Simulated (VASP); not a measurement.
# TiRe in VASP: a series of runs

TiRe is run at these levels: LDA; tasks: single point.

Program: VASP 6.6.1. These are calculated values, not measurements. Logs are shortened: lines on timing, memory, paths and dates and some standing lists are left out, and cuts for length are marked.

**1. The cell of the first run**

The typed cell holds 2 atoms: a = 3.118 Å, b = 3.118 Å, c = 3.118 Å, α = 90.00°, β = 90.00°, γ = 90.00°.

**2. Single point, LDA**

INCAR

```
SYSTEM = TiRe
  PREC = Accurate
  ENCUT = 600
  EDIFF = 1E-6
  ISMEAR = -1
  SIGMA = 0.05
  LREAL = .FALSE.
  LASPH = .TRUE.
  NELM = 120
  ALGO = Normal
  ISIF = 2
  LWAVE = .FALSE.
  LCHARG = .TRUE.
  GGA = CA
  LELF = .TRUE.
  LVHAR = .TRUE.
  NBANDS = 16
  GGA_COMPAT = .FALSE.
```

KPOINTS

```
regular mesh
0
G
  4 4 4
  0 0 0
```

POSCAR

```
TiRe
1.0
    3.1180000000      0.0000000000      0.0000000000
    0.0000000000      3.1180000000      0.0000000000
    0.0000000000      0.0000000000      3.1180000000
Ti Re
1 1
Direct
    0.5006138845      0.5003880240      0.5002337240
   -0.0001578072     -0.0000997468     -0.0000600819
```

Potentials or basis: VASP PAW LDA potentials, release 64 (Ti_sv, Re).

Started as:

```bash
$ cat potpaw_LDA.64/Ti_sv/POTCAR potpaw_LDA.64/Re/POTCAR > POTCAR
$ mpirun -np 1 vasp_std > vasp.out
```

OUTCAR:

```text
SYSTEM = TiRe
   PREC = Accurate
   ENCUT = 600
   EDIFF = 1E-6
   ISMEAR = -1
   LREAL = .FALSE.
   LASPH = .TRUE.
   NELM = 120
   ISIF = 2
   GGA = CA

 ion  position               nearest neighbor table
   1  0.501  0.500  0.500-   2 2.70   2 2.70   2 2.70   2 2.70   2 2.70   2 2.70   2 2.70   2 2.70

   2  1.000  1.000  1.000-   1 2.70   1 2.70   1 2.70   1 2.70   1 2.70   1 2.70   1 2.70   1 2.70

  LATTYP: Found a simple cubic cell.
 ALAT       =     3.1180000000

  Lattice vectors:

 A1 = (   3.1180000000,   0.0000000000,   0.0000000000)
 A2 = (   0.0000000000,   3.1180000000,   0.0000000000)
 A3 = (   0.0000000000,   0.0000000000,   3.1180000000)

Analysis of symmetry for initial positions (statically):
=====================================================================
 Subroutine PRICEL returns:
 Original cell was already a primitive cell.

 Routine SETGRP: Setting up the symmetry group for a
 simple cubic supercell.

 Subroutine GETGRP returns: Found  1 space group operations
 (whereof  1 operations were pure point group operations)
 out of a pool of 48 trial point group operations.

The static configuration has the point symmetry C_1 .

Analysis of symmetry for dynamics (positions and initial velocities):
=====================================================================
 Subroutine PRICEL returns:
 Original cell was already a primitive cell.

 Routine SETGRP: Setting up the symmetry group for a
 simple cubic supercell.

 Subroutine GETGRP returns: Found  1 space group operations
 (whereof  1 operations were pure point group operations)
 out of a pool of 48 trial point group operations.

The dynamic configuration has the point symmetry C_1 .

 Subroutine INISYM returns: Found  1 space group operations
 (whereof  1 operations are pure point group operations),
 and found     1 'primitive' translations

----------------------------------------------------------------------------------------

                                     Primitive cell

  volume of cell :      30.3130

  direct lattice vectors                    reciprocal lattice vectors
     3.118000000  0.000000000  0.000000000     0.320718409  0.000000000  0.000000000
     0.000000000  3.118000000  0.000000000     0.000000000  0.320718409  0.000000000
     0.000000000  0.000000000  3.118000000     0.000000000  0.000000000  0.320718409

  length of vectors
     3.118000000  3.118000000  3.118000000     0.320718409  0.320718409  0.320718409

  position of ions in fractional coordinates (direct lattice)
     0.500613884  0.500388024  0.500233724
     0.999842193  0.999900253  0.999939918

  ion indices of the primitive-cell ions
   primitive index   ion index
                 1           1
                 2           2

----------------------------------------------------------------------------------------

 KPOINTS: regular mesh

Automatic generation of k-mesh.
 Grid dimensions read from file:
 generate k-points for:    4    4    4

 Generating k-lattice:

  Cartesian coordinates                     Fractional coordinates (reciprocal lattice)
     0.080179602  0.000000000  0.000000000     0.250000000  0.000000000  0.000000000
     0.000000000  0.080179602  0.000000000     0.000000000  0.250000000  0.000000000
     0.000000000  0.000000000  0.080179602     0.000000000  0.000000000  0.250000000

  Length of vectors
     0.080179602  0.080179602  0.080179602

  Shift w.r.t. Gamma in fractional coordinates (k-lattice)
     0.000000000  0.000000000  0.000000000

 Subroutine IBZKPT returns following result:
 ===========================================

 Found     36 irreducible k-points:

 Following reciprocal coordinates:
            Coordinates               Weight
  0.000000  0.000000  0.000000      1.000000
  0.250000  0.000000  0.000000      2.000000
  0.000000  0.250000  0.000000      2.000000
  0.000000  0.000000  0.250000      2.000000
  0.500000  0.000000  0.000000      1.000000
  0.000000  0.500000  0.000000      1.000000
[... 16 lines left out ...]
  0.250000  0.250000  0.250000      2.000000
 -0.250000  0.250000  0.250000      2.000000
 [... further k-points ...]
   k-points           NKPTS =     36   k-points in BZ     NKDIM =     36   number of bands    NBANDS=     16
   number of dos      NEDOS =    301   number of ions     NIONS =      2
   total plane-waves  NPLWV =  21952
   dimension x,y,z NGX =    28 NGY =   28 NGZ =   28
   dimension x,y,z NGXF=    56 NGYF=   56 NGZF=   56
   ions per type =               1   1
   NGX,Y,Z   is equivalent  to a cutoff of  14.93, 14.93, 14.93 a.u.
   NGXF,Y,Z  is equivalent  to a cutoff of  29.86, 29.86, 29.86 a.u.
 SYSTEM =  TiRe
   PREC   = accura    normal or accurate (medium, high low for compatibility)
   ISTART =      0    job   : 0-new  1-cont  2-samecut
   ICHARG =      2    charge: 1-file 2-atom 10-const
   ISPIN  =      1    spin polarized calculation?
   LNONCOLLINEAR =      F non collinear calculations
   LSORBIT =      F    spin-orbit coupling
   LASPH  =      T    aspherical Exc in radial PAW
   ENCUT  =  600.0 eV  44.10 Ry    6.64 a.u.   6.23  6.23  6.23*2*pi/ulx,y,z
   NELM   =    120;   NELMIN=  2; NELMDL= -5     # of ELM steps
   EDIFF  = 0.1E-05   stopping-criterion for ELM
   LREAL  =      F    real-space projection
[... 7 lines left out ...]
   TEBEG  =    0.0;   TEEND  =   0.0 temperature during run
   PSTRESS=    0.0 pullay stress
   NELECT =      19.0000    total number of electrons
   NUPDOWN=      -1.0000    fix difference up-down
   EMIN   =  10.00;   EMAX   =-10.00  energy-range for DOS
   EFERMI =   0.00;   METHOD = LEGACY
   ISMEAR =    -1;   SIGMA  =   0.05  broadening in eV -4-tet -1-fermi 0-gaus
   EFERMI_NEDOS =   21; number of points for ismear=-14 and -15
   IALGO  =     38    algorithm
   IMIX   =      4    mixing-type and parameters
     AMIX     =   0.40;   BMIX     =  1.00
     AMIX_MAG =   1.60;   BMIX_MAG =  1.00
  volume/ion in A,a.u.               =      15.16       102.28
  Fermi-wavevector in a.u.,A,eV,Ry     =   1.401038  2.647578 26.706978  1.962908
  Thomas-Fermi vector in A             =   2.523939
   LORBIT       =      0    0 simple, 1 ext, 2 COOP (PROOUT), +10 PAW based schemes
   GGA     = CA    functional components
   LHFCALC =     F    Hartree Fock is set to
   AEXX    =    0.0000 exact exchange contribution
   IVDW    =     0    specifies the selected vdW correction
   LEPSILON=     F    determine dielectric tensor
   LRPA    =     F    only Hartree local field effects (RPA)
 non-spin polarized calculation
  energy-cutoff  :      600.00
  volume of cell :       30.31
 maximum number of plane-waves:      1064
 NGX is ok and might be reduce to    28

 number of electron      18.9999998 magnetization

 Free energy of the ion-electron system (eV)
  ---------------------------------------------------
  ext. energy  EPLUGINS =         0.00000000
  ---------------------------------------------------
  free energy    TOTEN  =       -23.15523620 eV

  energy without entropy =      -23.13758969  energy(sigma->0) =      -23.14641295

 E-fermi :   8.1579     XC(G=0): -13.0920

 val. band max:        7.9618080112   @ k =   0.0000   0.0000   0.0000
 cond. band min:       8.2076612686   @ k =   0.2500   0.2500   0.0000
 fundamental gap:      0.2458532574
 Fermi energy:         8.1579156631

 k-point     1 :       0.0000    0.0000    0.0000
  band No.  band energies     occupation
      1     -47.3906      2.00000
      2     -23.9433      2.00000
      3     -23.9433      2.00000
      4     -23.9433      2.00000
      5       0.4436      2.00000
      6       3.8416      2.00000
[... 8 lines left out ...]
     15      12.7466      0.00000
     16      17.5535      0.00000

 k-point     2 :       0.2500    0.0000    0.0000
  band No.  band energies     occupation
      1     -47.3783      2.00000
      2     -24.0593      2.00000
      3     -23.9414      2.00000
      4     -23.9414      2.00000
      5       1.6890      2.00000
      6       4.4875      2.00000
[... 8 lines left out ...]
     15      11.9473      0.00000
     16      14.4464      0.00000

 k-point     3 :       0.0000    0.2500    0.0000
  band No.  band energies     occupation
      1     -47.3783      2.00000
      2     -24.0592      2.00000
      3     -23.9415      2.00000
      4     -23.9414      2.00000
      5       1.6890      2.00000
      6       4.4875      2.00000
[... 8 lines left out ...]
     15      11.9472      0.00000
     16      14.4463      0.00000

 k-point     4 :       0.0000    0.0000    0.2500
  band No.  band energies     occupation
      1     -47.3783      2.00000
      2     -24.0592      2.00000
      3     -23.9415      2.00000
      4     -23.9414      2.00000
      5       1.6890      2.00000
      6       4.4875      2.00000
[... 8 lines left out ...]
     15      11.9472      0.00000
     16      14.4463      0.00000

 k-point     5 :       0.5000    0.0000    0.0000
  band No.  band energies     occupation
      1     -47.3661      2.00000
      2     -24.1731      2.00000
      3     -23.9396      2.00000
      4     -23.9396      2.00000
      5       3.5150      2.00000
      6       5.4718      2.00000
[... 8 lines left out ...]
     15      11.4940      0.00000
     16      12.3137      0.00000

 k-point     6 :       0.0000    0.5000    0.0000
  band No.  band energies     occupation
      1     -47.3661      2.00000
      2     -24.1731      2.00000
      3     -23.9396      2.00000
      4     -23.9396      2.00000
      5       3.5150      2.00000
      6       5.4718      2.00000
[... 8 lines left out ...]
     15      11.4941      0.00000
     16      12.3136      0.00000
[... 267 lines left out ...]
 k-point    21 :       0.0000    0.5000    0.5000
  band No.  band energies     occupation
      1     -47.3512      2.00000
      2     -24.1188      2.00000
      3     -24.1188      2.00000
      4     -23.9155      2.00000
      5       3.5263      2.00000
      6       3.7404      2.00000
[... 8 lines left out ...]
     15      13.3345      0.00000
     16      13.3345      0.00000

 k-point    22 :       0.5000    0.0000    0.5000
  band No.  band energies     occupation
      1     -47.3512      2.00000
      2     -24.1188      2.00000
      3     -24.1188      2.00000
      4     -23.9155      2.00000
      5       3.5263      2.00000
      6       3.7404      2.00000
[... 8 lines left out ...]
     15      13.3346      0.00000
     16      13.3346      0.00000

 k-point    23 :       0.2500    0.2500    0.2500
  band No.  band energies     occupation
      1     -47.3593      2.00000
      2     -24.0396      2.00000
      3     -24.0327      2.00000
      4     -24.0327      2.00000
      5       3.7364      2.00000
      6       5.8471      2.00000
[... 8 lines left out ...]
     15      12.0225      0.00000
     16      18.2705      0.00000

 k-point    24 :      -0.2500    0.2500    0.2500
  band No.  band energies     occupation
      1     -47.3593      2.00000
      2     -24.0396      2.00000
      3     -24.0327      2.00000
      4     -24.0327      2.00000
      5       3.7364      2.00000
      6       5.8471      2.00000
[... 8 lines left out ...]
     15      12.0226      0.00000
     16      18.2705      0.00000

 [... further k-points ...]

------------------------ aborting loop because EDIFF is reached ----------------------------------------

  FORCE on cell =-STRESS in cart. coord.  units (eV):
  Direction    XX          YY          ZZ          XY          YZ          ZX
  --------------------------------------------------------------------------------------
  -------------------------------------------------------------------------------------
  Total       -2.5519588     -2.5518676     -2.5518804     -0.0000396     -0.0000231     -0.0000372
  in kB     -134.8825933   -134.8777710   -134.8784503     -0.0020929     -0.0012216     -0.0019664
  external PRESSURE =    -134.8796049 kB  Pullay stress =       0.0000000 kB

 VOLUME and BASIS-vectors are now :
 -----------------------------------------------------------------------------
  energy-cutoff  :      600.00
  volume of cell :       30.31
      direct lattice vectors                 reciprocal lattice vectors
     3.118000000  0.000000000  0.000000000     0.320718409  0.000000000  0.000000000
     0.000000000  3.118000000  0.000000000     0.000000000  0.320718409  0.000000000
     0.000000000  0.000000000  3.118000000     0.000000000  0.000000000  0.320718409

 POSITION                                       TOTAL-FORCE (eV/Angst)
 -----------------------------------------------------------------------------------
      1.56091      1.56021      1.55973        -0.025508     -0.016127     -0.009708
      3.11751      3.11769      3.11781         0.025508      0.016127      0.009708
 -----------------------------------------------------------------------------------
    total drift:                               -0.000004     -0.000014      0.000004

  FREE ENERGIE OF THE ION-ELECTRON SYSTEM (eV)
  ---------------------------------------------------
  free  energy   TOTEN  =       -23.1552362027 eV

  energy  without entropy=      -23.1375896905  energy(sigma->0) =      -23.14641295
```

It took 13 s on 1 thread of Intel Xeon 8481C, shared host; peak memory 0.16 GiB.

Results:

```
Free energy            : -23.1552 eV
Pressure               : -13.5 GPa
Largest force          : 0.032 eV/Å
Band gap on the k mesh : zero (an odd number of electrons rules out a gap without spin polarisation)
```

Forces in eV/Å, atoms in the order of the input:
```
Ti  -0.026 -0.016 -0.010
Re   0.026  0.016  0.010
```

Caveat: the k points lie up to 0.50 Å⁻¹ apart, too coarse for converged energies and pressures of a metal; spin-orbit coupling is left out, which moves the levels of the heavy elements.

**3. Single point, LDA**

INCAR

```
SYSTEM = TiRe
  ALGO = Normal
  EDIFF = 1E-6
  ENCUT = 600
  GGA = CA
  GGA_COMPAT = .FALSE.
  ISIF = 2
  ISMEAR = -1
  LASPH = .TRUE.
  LCHARG = .FALSE.
  LREAL = .FALSE.
  LWAVE = .FALSE.
  NBANDS = 16
  NELM = 120
  PREC = Accurate
  SIGMA = 0.05
```

KPOINTS

```
k-points
0
G
  4 4 4
  0 0 0
```

POSCAR

```
TiRe
1.0
    3.1180000000      0.0000000000      0.0000000000
    0.0000000000      3.1180000000      0.0000000000
    0.0000000000      0.0000000000      3.1180000000
Ti Re
1 1
Direct
    0.5021377489      0.5013512286      0.5008139060
   -0.0005495379     -0.0003473516     -0.0002092253
```

Potentials or basis: VASP PAW LDA potentials, release 64 (Ti_sv, Re).

Started as:

```bash
$ cat potpaw_LDA.64/Ti_sv/POTCAR potpaw_LDA.64/Re/POTCAR > POTCAR
$ mpirun -np 1 vasp_std > vasp.out
```

OUTCAR:

```text
SYSTEM = TiRe
   EDIFF = 1E-6
   ENCUT = 600
   GGA = CA
   ISIF = 2
   ISMEAR = -1
   LASPH = .TRUE.
   LREAL = .FALSE.
   NELM = 120
   PREC = Accurate

 ion  position               nearest neighbor table
   1  0.502  0.501  0.501-   2 2.69   2 2.69   2 2.70   2 2.70   2 2.70   2 2.70   2 2.71   2 2.71

   2  0.999  1.000  1.000-   1 2.69   1 2.69   1 2.70   1 2.70   1 2.70   1 2.70   1 2.71   1 2.71

  LATTYP: Found a simple cubic cell.
 ALAT       =     3.1180000000

  Lattice vectors:

[... 643 lines left out ...]
------------------------ aborting loop because EDIFF is reached ----------------------------------------

  FORCE on cell =-STRESS in cart. coord.  units (eV):
  Direction    XX          YY          ZZ          XY          YZ          ZX
  --------------------------------------------------------------------------------------
  -------------------------------------------------------------------------------------
  Total       -2.5515262     -2.5504945     -2.5500740     -0.0004495     -0.0001751     -0.0002776
  in kB     -134.8597287   -134.8052007   -134.7829732     -0.0237560     -0.0092533     -0.0146714
  external PRESSURE =    -134.8159675 kB  Pullay stress =       0.0000000 kB

 VOLUME and BASIS-vectors are now :
 -----------------------------------------------------------------------------
  energy-cutoff  :      600.00
  volume of cell :       30.31
      direct lattice vectors                 reciprocal lattice vectors
     3.118000000  0.000000000  0.000000000     0.320718409  0.000000000  0.000000000
     0.000000000  3.118000000  0.000000000     0.000000000  0.320718409  0.000000000
     0.000000000  0.000000000  3.118000000     0.000000000  0.000000000  0.320718409

 POSITION                                       TOTAL-FORCE (eV/Angst)
 -----------------------------------------------------------------------------------
      1.56567      1.56321      1.56154        -0.088630     -0.056035     -0.033755
      3.11629      3.11692      3.11735         0.088630      0.056035      0.033755
 -----------------------------------------------------------------------------------
    total drift:                                0.000053      0.000023      0.000009

  FREE ENERGIE OF THE ION-ELECTRON SYSTEM (eV)
  ---------------------------------------------------
  free  energy   TOTEN  =       -23.1547091439 eV

  energy  without entropy=      -23.1370130634  energy(sigma->0) =      -23.14586110
```

OSZICAR:

```text
N       E                     dE             d eps       ncg     rms          rms(c)
DAV:   1     0.174215319573E+03    0.17422E+03   -0.10491E+04  1288   0.147E+03
DAV:   2    -0.833639219990E+01   -0.18255E+03   -0.17283E+03  1600   0.460E+02
DAV:   3    -0.240204988623E+02   -0.15684E+02   -0.15353E+02  1920   0.102E+02
DAV:   4    -0.249456750942E+02   -0.92518E+00   -0.90014E+00  1456   0.203E+01
DAV:   5    -0.250265372699E+02   -0.80862E-01   -0.80855E-01  1840   0.617E+00    0.260E+01
DAV:   6    -0.237989951514E+02    0.12275E+01   -0.86176E+00  1600   0.299E+01    0.142E+01
DAV:   7    -0.235328779176E+02    0.26612E+00   -0.50896E+00  2024   0.250E+01    0.502E+00
DAV:   8    -0.231580881876E+02    0.37479E+00   -0.13696E+00  1984   0.115E+01    0.154E+00
DAV:   9    -0.231545740434E+02    0.35141E-02   -0.64508E-02  1776   0.329E+00    0.643E-01
DAV:  10    -0.231546197664E+02   -0.45723E-04   -0.48378E-03  1976   0.752E-01    0.990E-02
DAV:  11    -0.231547420147E+02   -0.12225E-03   -0.26599E-04  1368   0.141E-01    0.538E-02
DAV:  12    -0.231547097860E+02    0.32229E-04   -0.95729E-05  1792   0.106E-01    0.137E-02
DAV:  13    -0.231547091439E+02    0.64216E-06   -0.39304E-06  1488   0.166E-02
   1 F= -.23154709E+02 E0= -.23145861E+02  d E =-.176961E-01
```

stdout:

```text
POSCAR found type information on POSCAR TiRe
 POSCAR found :  2 types and       2 ions
 scaLAPACK will be used
 LDA part: xc-table for (Slater(with rela. corr.)+CA(PZ))
 , standard interpolation
 POSCAR, INCAR and KPOINTS ok, starting setup
 FFT: planning ... GRIDC
 FFT: planning ... GRID_SOFT
 FFT: planning ... GRID
 WAVECAR not read
 entering main loop
```

Wall time 19 s (1 thread of Intel Xeon 8481C, shared host); peak memory 0.16 GiB.

Results:

```
Free energy            : -23.1547 eV
Pressure               : -13.5 GPa
Largest force          : 0.110 eV/Å
Band gap on the k mesh : zero (an odd number of electrons rules out a gap without spin polarisation)
```

Forces in eV/Å, atoms in the order of the input:
```
Ti  -0.089 -0.056 -0.034
Re   0.089  0.056  0.034
```

Caveat: the k points lie up to 0.50 Å⁻¹ apart, too coarse for converged energies and pressures of a metal; spin-orbit coupling is left out, which moves the levels of the heavy elements.

[end of part 1 of 2]

The gap in the log of VASP goes by the Fermi energy; the results here count the filled bands.